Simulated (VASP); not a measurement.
## CaO: single point with PBE

CaO:

```
CELL_PARAMETERS angstrom
6.48475 0.00000 0.00000
0.00000 6.48475 0.00000
0.00000 0.00000 5.58083
ATOMIC_POSITIONS crystal
Ca 0.50000 0.75197 0.79271
Ca 0.74803 0.00000 0.29271
Ca 0.00000 0.74803 0.70729
Ca 0.75197 0.50000 0.20729
Ca 0.50000 0.24803 0.79271
Ca 0.25197 0.00000 0.29271
Ca 0.00000 0.25197 0.70729
Ca 0.24803 0.50000 0.20729
O 0.00000 0.74803 0.29271
O 0.75197 0.50000 0.79271
O 0.50000 0.75197 0.20729
O 0.74803 0.00000 0.70729
O 0.00000 0.25197 0.29271
O 0.24803 0.50000 0.79271
O 0.50000 0.24803 0.20729
O 0.25197 0.00000 0.70729
```

The cell was generated, and may not be a known phase.

```
Program                : VASP 6.6.1
Task                   : single point
Functional             : PBE
Potentials or basis    : VASP PAW PBE potentials, release 64 (Ca_sv, O)
Cutoff                 : 520 eV
k mesh                 : 4 × 4 × 4
Occupations            : gaussian, width 0.1 eV
Spin                   : no spin polarisation
Dipole correction      : no
Further INCAR settings : LREAL = Auto; ALGO = Normal; EDIFF = 1e-06; NBANDS = 78
```

```json
{
  "Pressure": "6.0 GPa",
  "Largest force": "0.342 eV/Å",
  "Band gap on the k mesh": "3.46 eV"
}
```

Forces in eV/Å, atoms in the order of the input:
```
Ca   0.000  0.136 -0.314
Ca  -0.136  0.000 -0.314
Ca   0.000 -0.136  0.314
Ca   0.136  0.000  0.314
Ca   0.000 -0.136 -0.314
Ca   0.136  0.000 -0.314
Ca   0.000  0.136  0.314
Ca  -0.136  0.000  0.314
O    0.000 -0.035 -0.154
O    0.035  0.000 -0.154
O    0.000  0.035  0.154
O   -0.035  0.000  0.154
O    0.000  0.035 -0.154
O   -0.035  0.000 -0.154
O    0.000 -0.035  0.154
O    0.035  0.000  0.154
```

Stress tensor (GPa, compression positive):
```
8.82 0.00 0.00
0.00 8.82 0.00
0.00 0.00 0.29
```

Levels at points of the mesh, in eV from the valence-band top:
```tsv
k point	band 61	band 62	band 63	band 64	band 65	band 66	band 67	band 68
(0.00, 0.00, 0.00)	-0.10	-0.10	0.00	0.00	3.46	4.08	4.13	4.30
(0.50, 0.00, 0.00)	-0.64	-0.64	-0.56	-0.56	4.33	4.33	5.03	5.03
(0.50, 0.50, 0.00)	-0.38	-0.38	-0.33	-0.33	4.66	4.66	5.15	5.15
(0.00, 0.00, 0.50)	-0.14	-0.14	-0.06	-0.06	4.75	4.75	5.70	5.70
(0.50, 0.00, 0.50)	-0.70	-0.70	-0.61	-0.61	5.73	5.73	6.10	6.10
(0.50, 0.50, 0.50)	-0.61	-0.61	-0.59	-0.59	5.93	5.93	6.16	6.16
```

Wall time 4 min on 1 thread of Intel(R) Xeon(R) 6975P-C (Granite Rapids), on a shared host, peak memory 0.42 GiB.

Caveat: the stress differs along the axes, from 0 to 9 GPa. A k mesh can miss the band edges.
